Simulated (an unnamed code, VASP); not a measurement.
Two plane-wave programs on Ga3BSb2

```
Ga B Sb
1.0
     4.14184    0.00000    0.00000
    -2.07092    3.58694    0.00000
     0.00000    0.00000   10.03851
Ga B Sb
3 1 2
Direct
  0.00000 0.00000 0.25061
  0.66667 0.33333 0.59399
  0.33333 0.66667 0.90753
  0.33333 0.66667 0.66284
  0.00000 0.00000 0.99672
  0.66667 0.33333 0.33830
```

Change from the starting cell: species swapped into the MnHg2Te3 type (P3m1, No. 156).

Alike in both runs: task relaxation of cell and atoms; functional PBE; k mesh 5 × 5 × 2; occupations gaussian, width 0.2 eV; no spin polarisation.

|  | VASP | unnamed code |
| --- | --- | --- |
| version | VASP 6.6.1 | unnamed code |
| potentials or method | VASP PAW PBE potentials, release 64 (Ga_d, B, Sb_d_GW) | scalar-relativistic, plane waves, PAW |
| plane-wave cutoff (eV) | 560 | 420 |
| valence electrons in the cell | 72 | 72 |

The unnamed code gave:

```
gap on the k mesh at the Fermi level, each at its own relaxed structure (eV)  : none
relaxed volume (Å³/atom)                                                      : 23.72
relaxed length of the cell vector where the two differ most in proportion (Å) : 10.696
```

Estimate VASP's values.

gap on the k mesh at the Fermi level, each at its own relaxed structure (eV): none; relaxed volume (Å³/atom): 23.65; relaxed length of the cell vector where the two differ most in proportion (Å): 11.106.

A gap of «none» marks a metal or a gap that the smearing closes.

Spin-orbit coupling is off throughout.

Time and hardware:

- unnamed code: 148 s of wall time on 1 thread of an Intel Xeon at 2.5 GHz (Skylake/Cascade Lake), started by `dft run input.yaml --threads 1 --pin off --max-ram 2560MiB --backend cpu --events-out ev --progress --plain --runs-dir out`.

Each run was timed once on a host shared with other jobs, which can slow it. The unnamed code's time covers its whole relaxation, of 8 steps. The unnamed code was a development build.
